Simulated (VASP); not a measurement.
Runs of VASP 6.6.1 on MgI2. It takes space group P-3m1 (No. 164, trigonal). The conventional cell has a = 4.157 Å, b = 4.157 Å, c = 6.876 Å, α = 90.00°, β = 90.00°, γ = 120.00°. Within 3.8 Å of Mg (site symmetry -3m) lie 6 I at 2.92 Å. Within 3.8 Å of I (site symmetry 3m) lie 3 Mg at 2.92 Å. 

```csv
level,potentials or basis,k mesh,smearing,gap on the mesh (eV),pressure (GPa),largest force (eV/Å)
PBE,"VASP PAW PBE potentials, release 64 (Mg, I)",6 × 6 × 4,gaussian 0.2 eV,3.51,1.1,-
PBE,"VASP PAW PBE potentials, release 64 (Mg, I)",5 × 5 × 5,gaussian 0.01 eV,(a),1.1,-
LDA,"VASP PAW LDA potentials, release 64 (Mg, I)",6 × 6 × 2,gaussian 0.01 eV,3.36,-1.6,0.16
PBE,"VASP PAW PBE potentials, release 64 (Mg, I)",6 × 6 × 4,gaussian 0.001 eV,3.51,1.1,-
PBE,"VASP PAW PBE potentials, release 64 (Mg, I)",6 × 6 × 4,methfessel-paxton 0.5 eV,3.51,(b),0.01
PBE,"VASP PAW PBE potentials, release 64 (Mg, I)",6 × 6 × 2,gaussian 0.01 eV,3.52,1.1,-
PBE,"VASP PAW PBE potentials, release 64 (Mg, I)",2 × 2 × 2,gaussian 0.01 eV,3.45,3.8,0.11
```

Alike in all rows: task single point; no spin polarisation; cell as given; cutoff (eV) 600.

**Question.** Estimate the missing entries.

**Answer.** (a) 3.58; (b) 0.9.

Caveats: some runs use coarse meshes; spin-orbit coupling is left out, which moves the levels of the heavy elements; this functional lacks dispersion, which binds layers or chains, so the pressure and a relaxed spacing across them are unreliable (at least some runs).

A k mesh can miss the band edges, and the runs leave out spin-orbit coupling on I.

Wall times with 3 atoms in the input: LDA single point, 14 s; PBE single point (6 runs), 18 to 70 s each. They ran on one MPI rank of Intel Xeon (Emerald Rapids) or Intel Xeon 8481C. Launch command: `mpirun -np 1 vasp_std > vasp.out`. This isn't a like-for-like benchmark. The hosts were shared, so the times are rough.
